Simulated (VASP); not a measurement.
# ZnSe in VASP: notebook, part 2 of 2

VASP 6.6.1.

## Step 6: Single point, PBE+D3(BJ)

The input, INCAR:

```
SYSTEM = ZnSe
ALGO     = Normal         ! electronic algorithm
DIPOL    = 0.5 0.5 0.379
EDIFF    = 1E-6           ! SCF threshold, eV
ENCUT    = 400            ! plane-wave cutoff, eV
GGA      = PE             ! functional
GGA_COMPAT= .FALSE.      
IDIPOL   = 3            
ISIF     = 2              ! what is computed and relaxed
ISMEAR   = 0              ! smearing method
IVDW     = 12             ! dispersion correction
LASPH    = .TRUE.         ! aspherical terms in the spheres
LCHARG   = .FALSE.        ! write CHGCAR
LDIPOL   = .TRUE.       
LREAL    = .FALSE.        ! projectors in reciprocal space
LWAVE    = .FALSE.        ! write WAVECAR
NBANDS   = 26             ! bands
NELM     = 120            ! most SCF steps
NELMDL   = -8           
PREC     = Accurate       ! precision mode
SIGMA    = 0.05           ! smearing width, eV
```

The input, KPOINTS:

```
k-points
0
G
  9 9 1
  0 0 0
```

The input, POSCAR:

```
ZnSe
1.0
    4.0653987219      0.0000000000      0.0000000000
   -2.0326993610      3.5207385697      0.0000000000
    0.0000000000      0.0000000000     18.0124953652
Zn Se
2 2
Direct
    0.3333333333      0.6666666667      0.2640526804
    0.0000000000      1.0000000000      0.5086744052
    0.6666666667      0.3333333333      0.2498265737
    0.3333333333      0.6666666667      0.4944482984
```

Potentials or basis: VASP PAW PBE potentials, release 64 (Zn, Se).

On the command line:

```sh
$ cat potpaw_PBE.64/Zn/POTCAR potpaw_PBE.64/Se/POTCAR > POTCAR
$ mpirun -np 1 vasp_std > vasp.out
```

OUTCAR:

```text
SYSTEM = ZnSe
   EDIFF = 1E-6
   ENCUT = 400
   GGA = PE
   ISIF = 2
   ISMEAR = 0
   IVDW = 12
   LASPH = .TRUE.
   LREAL = .FALSE.
   NELM = 120
   NELMDL = -8
   PREC = Accurate
 IVDW          = 12

 ion  position               nearest neighbor table
   1  0.333  0.667  0.264-   3 2.36   3 2.36   3 2.36
   2  0.000  0.000  0.509-   4 2.36   4 2.36   4 2.36
   3  0.667  0.333  0.250-   1 2.36   1 2.36   1 2.36
   4  0.333  0.667  0.494-   2 2.36   2 2.36   2 2.36

  LATTYP: Found a hexagonal cell.
 ALAT       =     4.0653987219
 C/A-ratio  =     4.4306835805

  Lattice vectors:

 A1 = (   4.0653987219,   0.0000000000,   0.0000000000)
 A2 = (  -2.0326993610,   3.5207385697,   0.0000000000)
 A3 = (   0.0000000000,   0.0000000000,  18.0124953652)

Analysis of symmetry for initial positions (statically):
=====================================================================
 Subroutine PRICEL returns:
 Original cell was already a primitive cell.

 Routine SETGRP: Setting up the symmetry group for a
 hexagonal supercell.

 Subroutine GETGRP returns: Found  6 space group operations
 (whereof  6 operations were pure point group operations)
 out of a pool of 24 trial point group operations.

The static configuration has the point symmetry C_3v.

Analysis of symmetry for dynamics (positions and initial velocities):
=====================================================================
 Subroutine PRICEL returns:
 Original cell was already a primitive cell.

 Routine SETGRP: Setting up the symmetry group for a
 hexagonal supercell.

 Subroutine GETGRP returns: Found  6 space group operations
 (whereof  6 operations were pure point group operations)
 out of a pool of 24 trial point group operations.

The dynamic configuration has the point symmetry C_3v.

 Subroutine INISYM returns: Found  6 space group operations
 (whereof  6 operations are pure point group operations),
[... 110 lines left out ...]
  Thomas-Fermi vector in A             =   1.965124
   LORBIT       =      0    0 simple, 1 ext, 2 COOP (PROOUT), +10 PAW based schemes
   GGA     = PE    functional components
   LHFCALC =     F    Hartree Fock is set to
   AEXX    =    0.0000 exact exchange contribution
   IVDW    =    12    specifies the selected vdW correction
   LEPSILON=     F    determine dielectric tensor
   LRPA    =     F    only Hartree local field effects (RPA)
 non-spin polarized calculation
 Gauss-broadening in eV      SIGMA  =   0.05
  energy-cutoff  :      400.00
  volume of cell :      257.82
 maximum number of plane-waves:      4763
 NGX is ok and might be reduce to    28
   NGX = 13   NGY = 13   NGZ = 59

 number of electron      35.9999996 magnetization

 dipolmoment           0.000000      0.000000     -0.098371 electrons x Angstroem

 Free energy of the ion-electron system (eV)
  ---------------------------------------------------
  ext. energy  EPLUGINS =         0.00000000
  ---------------------------------------------------
  free energy    TOTEN  =       -11.11226342 eV

  energy without entropy =      -11.11226342  energy(sigma->0) =      -11.11226342

 E-fermi :  -2.8383     XC(G=0):  -4.1633

 val. band max:       -3.0920737309   @ k =   0.0000   0.0000   0.0000
 cond. band min:      -1.8852091777   @ k =   0.0000   0.0000   0.0000
 fundamental gap:      1.2068645532
 Fermi energy:        -2.8383407744

 k-point     1 :       0.0000    0.0000    0.0000
  band No.  band energies     occupation
      1     -16.0157      2.00000
      2     -15.3192      2.00000
      3     -10.1107      2.00000
      4     -10.1107      2.00000
      5      -9.6715      2.00000
      6      -9.6715      2.00000
[... 337 lines left out ...]
     25       4.5893      0.00000
     26       4.6829      0.00000

------------------------ aborting loop because EDIFF is reached ----------------------------------------

 vacuum level on the upper side and lower side of the slab       (xc-potential included)        -0.782         0.394

 Edisp (eV)   -0.69705

 E8    (eV) :    -0.2978

  FORCE on cell =-STRESS in cart. coord.  units (eV):
  Direction    XX          YY          ZZ          XY          YZ          ZX
  --------------------------------------------------------------------------------------
  -------------------------------------------------------------------------------------
  Total      -0.00989    -0.00989    -0.75104     0.00000    -0.00000    -0.00000
  in kB      -0.06144    -0.06144    -4.66724     0.00000    -0.00000    -0.00000
  external pressure =       -1.60 kB  Pullay stress =        0.00 kB

 VOLUME and BASIS-vectors are now :
 -----------------------------------------------------------------------------
  energy-cutoff  :      400.00
  volume of cell :      257.82
      direct lattice vectors                 reciprocal lattice vectors
     4.065398722  0.000000000  0.000000000     0.245978333  0.142015657  0.000000000
    -2.032699361  3.520738570  0.000000000     0.000000000  0.284031313  0.000000000
     0.000000000  0.000000000 18.012495365     0.000000000  0.000000000  0.055517016

 POSITION                                       TOTAL-FORCE (eV/Angst)
 -----------------------------------------------------------------------------------
     -0.00000      2.34716      4.75625        -0.000000      0.000000      0.111375
      0.00000      0.00000      9.16250         0.000000     -0.000000     -0.049984
      2.03270      1.17358      4.50000        -0.000000     -0.000000      0.030528
     -0.00000      2.34716      8.90625         0.000000     -0.000000     -0.091919
 -----------------------------------------------------------------------------------
    total drift:                               -0.000006      0.000002      0.003393

  FREE ENERGIE OF THE ION-ELECTRON SYSTEM (eV)
  ---------------------------------------------------
  free  energy   TOTEN  =       -11.8093140992 eV

  energy  without entropy=      -11.8093140992  energy(sigma->0) =      -11.80931410

 vacuum level on the upper side and lower side of the slab         1.693         2.922
```

It took 59 s on 1 thread of Intel Xeon 6975P-C (Granite Rapids), shared host; peak memory 0.32 GiB.

Results:

```yaml
Free_energy: -11.8093 eV
Largest_force: 0.111 eV/Å
Band_gap_on_the_k_mesh: 1.21 eV, direct
Dispersion_energy_per_atom: -0.174 eV
```

Forces in eV/Å, atoms in the order of the input:
```
Zn   0.000  0.000  0.111
Zn   0.000  0.000 -0.050
Se   0.000  0.000  0.031
Se   0.000  0.000 -0.092
```
